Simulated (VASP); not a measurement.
Mo3Pt, 4 atoms in the cell. Symmetry: Pm-3m, No. 221, cubic system. Conventional cell: a = 3.974 Å, b = 3.974 Å, c = 3.974 Å, α = 90.00°, β = 90.00°, γ = 90.00°. Mo (site symmetry 4/mmm) has 8 Mo at 2.81 Å and 4 Pt at 2.81 Å within 3.7 Å. Within 3.7 Å of Pt (site symmetry m-3m) lie 12 Mo at 2.81 Å. 

| Property | Result |
| --- | --- |
| Program | VASP 6.6.1 |
| Task | single point |
| Functional | PBEsol |
| Potentials or basis | VASP PAW PBE potentials, release 64 (Mo_sv, Pt) |
| Cutoff | 500 eV |
| k mesh | 4 × 4 × 4 |
| Occupations | methfessel-paxton, width 0.05 eV |
| Spin | no spin polarisation |
| Dipole correction | no |
| Further INCAR settings | ALGO = Normal; EDIFF = 1e-06; NBANDS = 34 |

Potentials or basis: VASP PAW PBE potentials, release 64 (Mo_sv, Pt).

The run is started by

```bash
$ cat potpaw_PBE.64/Mo_sv/POTCAR potpaw_PBE.64/Pt/POTCAR > POTCAR
$ mpirun -np 1 vasp_std > vasp.out
```

Hardware: 1 thread of Intel Xeon 8259CL, with other jobs on the host.

Problem. How long does it take, and how much memory?

Solution. Run time: 21 s on 1 thread of Intel Xeon 8259CL, on a shared host, peak memory 0.17 GiB. Counts: scf iterations 13, k points 10.
